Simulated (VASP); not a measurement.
# TiZn14Se16 (a cell with a defect) in VASP: single point with HSE06

Aim: the single point of TiZn14Se16 (a cell with a defect) with HSE06.

All numbers are computed with VASP 6.6.1; they aren't measurements. Logs are shortened: lines on timing, memory, paths and dates and some standing lists are left out, and cuts for length are marked.

### Step 1. The cell of the first run

The cell holds a defect, 31 atoms: a = 9.812 Å, b = 9.812 Å, c = 9.812 Å, α = 109.47°, β = 109.47°, γ = 109.47°.

### Step 2. Single point, HSE06

File POSCAR:

```
TiZn14Se16
1.0
   -5.6648850000      5.6648850000     -5.6648850000
    5.6648850000      5.6648850000      5.6648850000
    5.6648850000     -5.6648850000     -5.6648850000
Ti Zn Se
1 14 16
Direct
    0.1099996600      0.1307180800      0.1095821000
   -0.0102407400      0.2444359000      0.7302622600
    0.0168222200      0.5015470800      0.4982079300
    0.0072355300      0.7400168200      0.2456163300
    0.2404964300     -0.0080441300      0.7345552500
    0.2594184900      0.2667111000      0.5167986400
    0.2457509500      0.7400344000      0.0071246700
    0.4859730600     -0.0081254100      0.4859150500
    0.5170602200      0.2664906700      0.2588494200
    0.4978429500      0.5010881600      0.0163576600
    0.5014009800      0.7349192800      0.7343449000
    0.7347068200     -0.0079682800      0.2402496100
    0.7303605400      0.2448391500     -0.0102187700
    0.7524992100      0.5167858700      0.7521997600
    0.7342149000      0.7348528600      0.5012761300
    0.0009943300      0.0029453400      0.2509458400
   -0.0103833200      0.2595855100     -0.0104874400
   -0.0028619700      0.5007491800      0.7432455400
   -0.0110843800      0.7421796400      0.4919085400
    0.2514019700      0.0028412300      0.0007425700
    0.2481182000      0.2493106900      0.7538386400
    0.2501494200      0.4898916400      0.4708575000
    0.2478770600      0.7313055400      0.2477320000
    0.4907129300     -0.0107336300      0.7404694100
    0.5021441400      0.2538334000      0.5018392700
    0.4710280000      0.4896242900      0.2499124400
    0.4920850400      0.7421385000     -0.0111391800
    0.7404765800     -0.0108624000      0.4904015600
    0.7543811600      0.2494322500      0.2481132800
    0.7433102600      0.5009066900     -0.0030739900
    0.7810054900      0.7846227600      0.7808780000
```

File INCAR.step1:

```
SYSTEM = TiZn14Se16
PREC = Accurate ; ENCUT = 400
EDIFF = 1E-5 ; ISMEAR = -1
SIGMA = 0.01 ; LREAL = Auto
LASPH = .TRUE. ; NELM = 120
ALGO = Normal ; ISIF = 2
LWAVE = .TRUE. ; NBANDS = 159
GGA = PE ; GGA_COMPAT = .FALSE.
```

File INCAR.step2:

```
SYSTEM = TiZn14Se16
PREC = Accurate ; ENCUT = 400
EDIFF = 1E-6 ; ISMEAR = -1
SIGMA = 0.01 ; LREAL = Auto
LASPH = .TRUE. ; NELM = 120
ALGO = Normal ; ISIF = 2
LWAVE = .FALSE. ; LCHARG = .TRUE.
GGA = PE ; LHFCALC = .TRUE.
HFSCREEN = 0.2079 ; PRECFOCK = Fast
LELF = .TRUE. ; LVHAR = .TRUE.
NBANDS = 159 ; ISTART = 1
GGA_COMPAT = .FALSE.
```

File KPOINTS:

```
Automatic mesh
0
Gamma
  1 1 1
  0.25 0.25 0.25
```

Potentials or basis: VASP PAW PBE potentials, release 64 (Ti_sv, Zn, Se).

The run is started by

```
> cat potpaw_PBE.64/Ti_sv/POTCAR potpaw_PBE.64/Zn/POTCAR potpaw_PBE.64/Se/POTCAR > POTCAR
> cp INCAR.step1 INCAR
> mpirun -np 1 vasp_std > vasp.out
> cp INCAR.step2 INCAR
> mpirun -np 1 vasp_std > vasp.out
```

OUTCAR:

```text
SYSTEM = TiZn14Se16
   PREC = Accurate
   ENCUT = 400
   EDIFF = 1E-6
   ISMEAR = -1
   LREAL = Auto
   LASPH = .TRUE.
   NELM = 120
   ISIF = 2
   GGA = PE
   LHFCALC = .TRUE.
   HFSCREEN = 0.2079
   PRECFOCK = Fast
   ISTART = 1

 ion  position               nearest neighbor table
   1  0.110  0.131  0.110-  17 2.33  16 2.43  20 2.43
   2  0.990  0.244  0.730-  28 2.44  21 2.45  18 2.45  17 2.50
   3  0.017  0.502  0.498-  22 2.43  18 2.48  19 2.48  29 2.50
   4  0.007  0.740  0.246-  23 2.38  30 2.47  19 2.48  16 2.58
   5  0.240  0.992  0.735-  19 2.43  21 2.44  24 2.45  20 2.54
   6  0.259  0.267  0.517-  22 2.40  21 2.42  25 2.48  16 2.58
   7  0.246  0.740  0.007-  23 2.38  18 2.47  27 2.48  20 2.58
   8  0.486  0.992  0.486-  23 2.42  25 2.47  24 2.49  28 2.49
   9  0.517  0.266  0.259-  26 2.40  29 2.42  25 2.48  20 2.58
  10  0.498  0.501  0.016-  26 2.43  30 2.48  27 2.48  21 2.50
  11  0.501  0.735  0.734-  31 2.47  22 2.49  27 2.51  24 2.51
  12  0.735  0.992  0.240-  27 2.43  29 2.44  28 2.45  16 2.54
  13  0.730  0.245  0.990-  24 2.44  30 2.45  29 2.45  17 2.50
  14  0.752  0.517  0.752-  31 2.46  18 2.49  30 2.49  25 2.50
  15  0.734  0.735  0.501-  31 2.47  26 2.49  19 2.51  28 2.51
  16  0.001  0.003  0.251-   1 2.43  12 2.54   6 2.58   4 2.58
  17  0.990  0.260  0.990-   1 2.33   2 2.50  13 2.50
  18  0.997  0.501  0.743-   2 2.45   7 2.47   3 2.48  14 2.49
  19  0.989  0.742  0.492-   5 2.43   4 2.48   3 2.48  15 2.51
  20  0.251  0.003  0.001-   1 2.43   5 2.54   9 2.58   7 2.58
  21  0.248  0.249  0.754-   6 2.42   5 2.44   2 2.45  10 2.50
  22  0.250  0.490  0.471-   6 2.40   3 2.43  11 2.49
  23  0.248  0.731  0.248-   7 2.38   4 2.38   8 2.42
  24  0.491  0.989  0.740-  13 2.44   5 2.45   8 2.49  11 2.51
  25  0.502  0.254  0.502-   8 2.47   6 2.48   9 2.48  14 2.50
  26  0.471  0.490  0.250-   9 2.40  10 2.43  15 2.49
  27  0.492  0.742  0.989-  12 2.43   7 2.48  10 2.48  11 2.51
  28  0.740  0.989  0.490-   2 2.44  12 2.45   8 2.49  15 2.51
  29  0.754  0.249  0.248-   9 2.42  12 2.44  13 2.45   3 2.50
  30  0.743  0.501  0.997-  13 2.45   4 2.47  10 2.48  14 2.49
  31  0.781  0.785  0.781-  14 2.46  15 2.47  11 2.47

  LATTYP: Found a body centered cubic cell.
 ALAT       =    11.3297700000

  Lattice vectors:

 A1 = (  -5.6648850000,   5.6648850000,  -5.6648850000)
 A2 = (   5.6648850000,   5.6648850000,   5.6648850000)
 A3 = (   5.6648850000,  -5.6648850000,  -5.6648850000)

Analysis of symmetry for initial positions (statically):
=====================================================================
 Subroutine PRICEL returns:
 Original cell was already a primitive cell.

 Routine SETGRP: Setting up the symmetry group for a
 body centered cubic supercell.

 Subroutine GETGRP returns: Found  1 space group operations
 (whereof  1 operations were pure point group operations)
 out of a pool of 48 trial point group operations.

The static configuration has the point symmetry C_1 .

Analysis of symmetry for dynamics (positions and initial velocities):
=====================================================================
 Subroutine PRICEL returns:
 Original cell was already a primitive cell.

 Routine SETGRP: Setting up the symmetry group for a
 body centered cubic supercell.

 Subroutine GETGRP returns: Found  1 space group operations
 (whereof  1 operations were pure point group operations)
 out of a pool of 48 trial point group operations.

The dynamic configuration has the point symmetry C_1 .

 Subroutine INISYM returns: Found  1 space group operations
 (whereof  1 operations are pure point group operations),
 and found     1 'primitive' translations

----------------------------------------------------------------------------------------

                                     Primitive cell

  volume of cell :     727.1655

  direct lattice vectors                    reciprocal lattice vectors
    -5.664885000  5.664885000 -5.664885000     0.000000000  0.088263045 -0.088263045
     5.664885000  5.664885000  5.664885000     0.088263045  0.088263045  0.000000000
     5.664885000 -5.664885000 -5.664885000     0.088263045  0.000000000 -0.088263045

  length of vectors
     9.811868639  9.811868639  9.811868639     0.124822795  0.124822795  0.124822795

  position of ions in fractional coordinates (direct lattice)
     0.109999660  0.130718080  0.109582100
     0.989759260  0.244435900  0.730262260
     0.016822220  0.501547080  0.498207930
     0.007235530  0.740016820  0.245616330
     0.240496430  0.991955870  0.734555250
     0.259418490  0.266711100  0.516798640
[... 23 lines left out ...]
     0.743310260  0.500906690  0.996926010
     0.781005490  0.784622760  0.780878000

  ion indices of the primitive-cell ions
   primitive index   ion index
                 1           1
                 2           2
                 3           3
                 4           4
                 5           5
                 6           6
[... 23 lines left out ...]
                30          30
                31          31

----------------------------------------------------------------------------------------

 KPOINTS: Automatic mesh

Automatic generation of k-mesh.
 Grid dimensions read from file:
 generate k-points for:    1    1    1

 Generating k-lattice:

  Cartesian coordinates                     Fractional coordinates (reciprocal lattice)
     0.000000000  0.088263045 -0.088263045     1.000000000  0.000000000  0.000000000
     0.088263045  0.088263045  0.000000000     0.000000000  1.000000000  0.000000000
     0.088263045  0.000000000 -0.088263045     0.000000000  0.000000000  1.000000000

  Length of vectors
     0.124822795  0.124822795  0.124822795

  Shift w.r.t. Gamma in fractional coordinates (k-lattice)
     0.250000000  0.250000000  0.250000000

 Subroutine IBZKPT returns following result:
 ===========================================

 Found      1 irreducible k-points:

 Following reciprocal coordinates:
            Coordinates               Weight
  0.250000  0.250000  0.250000      2.000000
   k-points           NKPTS =      1   k-points in BZ     NKDIM =      2   number of bands    NBANDS=    159
   number of dos      NEDOS =    301   number of ions     NIONS =     31
   total plane-waves  NPLWV = 262144
   dimension x,y,z NGX =    64 NGY =   64 NGZ =   64
   dimension x,y,z NGXF=   128 NGYF=  128 NGZF=  128
   ions per type =               1  14  16
   NGX,Y,Z   is equivalent  to a cutoff of  10.84, 10.84, 10.84 a.u.
   NGXF,Y,Z  is equivalent  to a cutoff of  21.69, 21.69, 21.69 a.u.
 SYSTEM =  TiZn14Se16
   PREC   = accura    normal or accurate (medium, high low for compatibility)
   ISTART =      1    job   : 0-new  1-cont  2-samecut
   ICHARG =      0    charge: 1-file 2-atom 10-const
   ISPIN  =      1    spin polarized calculation?
   LNONCOLLINEAR =      F non collinear calculations
   LSORBIT =      F    spin-orbit coupling
   LASPH  =      T    aspherical Exc in radial PAW
   ENCUT  =  400.0 eV  29.40 Ry    5.42 a.u.  16.00 16.00 16.00*2*pi/ulx,y,z
   NELM   =    120;   NELMIN=  2; NELMDL=  0     # of ELM steps
   EDIFF  = 0.1E-05   stopping-criterion for ELM
   LREAL  =      T    real-space projection
   EDIFFG = 0.1E-04   stopping-criterion for IOM
   NSW    =      0    number of steps for IOM
   IBRION =     -1    ionic relax: 0-MD 1-quasi-New 2-CG
   NFREE  =      0    steps in history (QN), initial steepest desc. (CG)
   ISIF   =      2    stress and relaxation
   ISYM   =      3    0-nonsym 1-usesym 2-fastsym
   POTIM  = 0.5000    time-step for ionic-motion
   TEBEG  =    0.0;   TEEND  =   0.0 temperature during run
   PSTRESS=    0.0 pullay stress
   NELECT =     276.0000    total number of electrons
   NUPDOWN=      -1.0000    fix difference up-down
   EMIN   =  10.00;   EMAX   =-10.00  energy-range for DOS
   EFERMI =   0.00;   METHOD = LEGACY
   ISMEAR =    -1;   SIGMA  =   0.01  broadening in eV -4-tet -1-fermi 0-gaus
   EFERMI_NEDOS =   21; number of points for ismear=-14 and -15
   IALGO  =     38    algorithm
   IMIX   =      1    mixing-type and parameters
     AMIX     =   0.40;   BMIX     =  1.00
     AMIX_MAG =   1.60;   BMIX_MAG =  1.00
  volume/ion in A,a.u.               =      23.46       158.30
  Fermi-wavevector in a.u.,A,eV,Ry     =   1.185314  2.239919 19.115769  1.404969
  Thomas-Fermi vector in A             =   2.321510
   LORBIT       =      0    0 simple, 1 ext, 2 COOP (PROOUT), +10 PAW based schemes
   GGA     = PE    functional components
   LHFCALC =     T    Hartree Fock is set to
   PRECFOCK=fast      Normal, Fast or Accurate (Low or Medium for compatibility)
   ENCUT4O =  -1.0   cutoff for four orbital integrals eV
   NKREDX  =     1    reduce k-point grid by
   NKREDY  =     1    reduce k-point grid by
   NKREDZ  =     1    reduce k-point grid by
   AEXX    =    0.2500 exact exchange contribution
   HFSCREEN=    0.2079 screening length (either q_TF or 0.3 A-1)
   HFSCREENC=   0.2079 screening length for correlation (either q_TF or 0.3 A-1)
   ENCUTFOCK=  -1.0 apply spherical cutoff to Coloumb kernel
   IVDW    =     0    specifies the selected vdW correction
   LEPSILON=     F    determine dielectric tensor
   LRPA    =     F    only Hartree local field effects (RPA)
 non-spin polarized calculation
  energy-cutoff  :      400.00
  volume of cell :      727.17
 maximum number of plane-waves:     13172
 NGX is ok and might be reduce to    64
  NGX = 36; NGY = 36; NGZ = 36

 number of electron     276.0000198 magnetization

 Free energy of the ion-electron system (eV)
  ---------------------------------------------------
  ext. energy  EPLUGINS =         0.00000000
  ---------------------------------------------------
  free energy    TOTEN  =      -122.43283401 eV

  energy without entropy =     -122.43283401  energy(sigma->0) =     -122.43283401

 E-fermi :   1.2251     XC(G=0):  -7.6699

 val. band max:        0.8757235042   @ k =   0.2500   0.2500   0.2500
 cond. band min:       2.7968295169   @ k =   0.2500   0.2500   0.2500
 fundamental gap:      1.9211060128
 Fermi energy:         1.2251199800

 k-point     1 :       0.2500    0.2500    0.2500
  band No.  band energies     occupation
      1     -61.6438      2.00000
      2     -36.3530      2.00000
      3     -36.2581      2.00000
      4     -36.1379      2.00000
      5     -13.0449      2.00000
      6     -12.9727      2.00000
[... 142 lines left out ...]
    149       5.6785      0.00000
    150       5.7658      0.00000
 [bands above 150 left out]

------------------------ aborting loop because EDIFF is reached ----------------------------------------

  FORCE on cell =-STRESS in cart. coord.  units (eV):
  Direction    XX          YY          ZZ          XY          YZ          ZX
  --------------------------------------------------------------------------------------
  -------------------------------------------------------------------------------------
  Total       -2.2158904     -2.2610980      0.2142584     -2.5024401      1.4486435      1.4320492
  in kB       -4.8823125     -4.9819192      0.4720795     -5.5136727      3.1918231      3.1552606
  external PRESSURE =      -3.1307174 kB  Pullay stress =       0.0000000 kB

 VOLUME and BASIS-vectors are now :
 -----------------------------------------------------------------------------
  energy-cutoff  :      400.00
  volume of cell :      727.17
      direct lattice vectors                 reciprocal lattice vectors
    -5.664885000  5.664885000 -5.664885000     0.000000000  0.088263045 -0.088263045
     5.664885000  5.664885000  5.664885000     0.088263045  0.088263045  0.000000000
     5.664885000 -5.664885000 -5.664885000     0.088263045  0.000000000 -0.088263045

 POSITION                                       TOTAL-FORCE (eV/Angst)
 -----------------------------------------------------------------------------------
      0.73814      0.74287     -0.50340        -0.032247     -0.044984      0.298946
     -0.08532      2.85472     -8.35902        -0.051271      0.041345      0.021095
      5.56820      0.11421     -0.07638        -0.012003     -0.007276     -0.004664
      5.54251      2.84171      2.75973        -0.079261     -0.038920     -0.071606
      8.41810      2.82053      0.09576        -0.045604      0.045813      0.054022
      2.96892      0.05286     -2.88629         0.054802      0.024740     -0.030628
[... 23 lines left out ...]
      4.27428      1.40087     -7.02066        -0.007730     -0.004753     -0.000995
      4.44408      4.44552     -4.40309        -0.029096     -0.028909      0.013510
 -----------------------------------------------------------------------------------
    total drift:                                0.026465      0.031892      0.021749

  FREE ENERGIE OF THE ION-ELECTRON SYSTEM (eV)
  ---------------------------------------------------
  free  energy   TOTEN  =      -122.4328340110 eV

  energy  without entropy=     -122.4328340110  energy(sigma->0) =     -122.43283401
```

Run time: 68 min. Hardware: 1 thread of Intel Xeon 8259CL, shared host; peak memory 0.84 GiB.

What came out:

```yaml
Free_energy: -122.4328 eV
Pressure: -0.3 GPa
Largest_force: 0.414 eV/Å
Band_gap_on_the_k_mesh: 1.92 eV
```

Forces on the atoms (eV/Å):
```
Ti  -0.032 -0.045  0.299
Zn  -0.051  0.041  0.021
Zn  -0.012 -0.007 -0.005
Zn  -0.079 -0.039 -0.072
Zn  -0.046  0.046  0.054
Zn   0.055  0.025 -0.031
Zn  -0.042 -0.079 -0.074
Zn  -0.039 -0.036  0.002
Zn   0.028  0.051 -0.042
Zn  -0.007  0.000 -0.006
Zn   0.002  0.009  0.008
Zn   0.042 -0.046  0.047
Zn   0.034 -0.052  0.017
Zn   0.015  0.009 -0.002
Zn   0.006  0.009  0.004
Se  -0.025  0.261  0.059
Se  -0.124 -0.125 -0.375
Se  -0.003 -0.007 -0.003
Se   0.012  0.033  0.002
Se   0.257 -0.026  0.062
Se  -0.009 -0.017  0.011
Se   0.030 -0.124 -0.076
Se   0.093  0.090  0.104
Se   0.043  0.001 -0.004
Se  -0.008 -0.001  0.036
Se  -0.120  0.021 -0.067
Se   0.032  0.008  0.001
Se  -0.001  0.040 -0.001
Se  -0.013 -0.005  0.017
Se  -0.008 -0.005 -0.001
Se  -0.029 -0.029  0.014
```

Levels at points of the mesh, in eV from the valence-band top:
| k point | band 136 | band 137 | band 138 | band 139 | band 140 | band 141 |
| --- | --- | --- | --- | --- | --- | --- |
| (0.25, 0.25, 0.25) | -0.17 | -0.07 | 0.00 | 1.92 | 1.95 | 2.04 |

Caveat: the k points lie up to 0.78 Å⁻¹ apart; the PAW data sets were made with another functional, which shifts forces and pressure a little.
